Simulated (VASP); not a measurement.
Runs of VASP 6.6.1 on Au. The structure is that of space group Im-3m (No. 229), or close to it. The cells are those of the table. This isn't the form of Au at room conditions, which is fcc.

```tsv
task	cell	k mesh	smearing	gap on the mesh (eV)	pressure (GPa)
single point	a = 2.754 Å, angles 109.5°, 1 atom	20 × 20 × 20	fermi-dirac 0.15 eV	none	(a)
relaxation of cell and atoms	relaxed from a = 2.783 Å, angles 109.5°, 1 atom	18 × 18 × 18	gaussian 0.1 eV	none	0.0
single point	a = 2.669 Å, angles 109.5°, 1 atom	20 × 20 × 20	fermi-dirac 0.15 eV	none	35.9
single point	a = 2.784 Å, angles 109.5°, 1 atom	18 × 18 × 18	gaussian 0.1 eV	none	0.5
single point	a = 2.870 Å, angles 109.5°, 1 atom	8 × 8 × 8	gaussian 0.1 eV	none	-13.2
single point	a = 2.715 Å, angles 109.5°, 1 atom	20 × 20 × 20	fermi-dirac 0.15 eV	none	(b)
relaxation of cell and atoms	relaxed to 35 GPa from a = 2.715 Å, angles 109.5°, 1 atom	20 × 20 × 20	fermi-dirac 0.15 eV	none	35.0
```

Alike in all rows: level LDA; potentials or basis VASP PAW LDA potentials, release 64 (Au); no spin polarisation; cutoff (eV) 500.

Q: Fill in the values left out.

A: (a) 7.6; (b) 18.7.

Caveats: spin-orbit coupling is left out, which moves the levels of the heavy elements; the cell stands under pressure (at least some runs); the cell stands under tension (at least some runs); the cell is relaxed towards a set pressure, so the run minimises the enthalpy, not the energy (at least some runs).

A k mesh can miss the band edges, and the runs leave out spin-orbit coupling on Au.

A gap of «none» marks levels without a gap at the run's occupations.

Wall times: LDA single point (5 runs), 2.9 to 27 s each; LDA cell relaxation (2 runs), 15 to 93 s each. They ran on one MPI rank of Intel Xeon (Emerald Rapids) or Intel Xeon 8481C. Launch command: `mpirun -np 1 vasp_std > vasp.out`. The times give a sense of scale, and aren't a controlled comparison. The hosts were shared, so the times are rough.
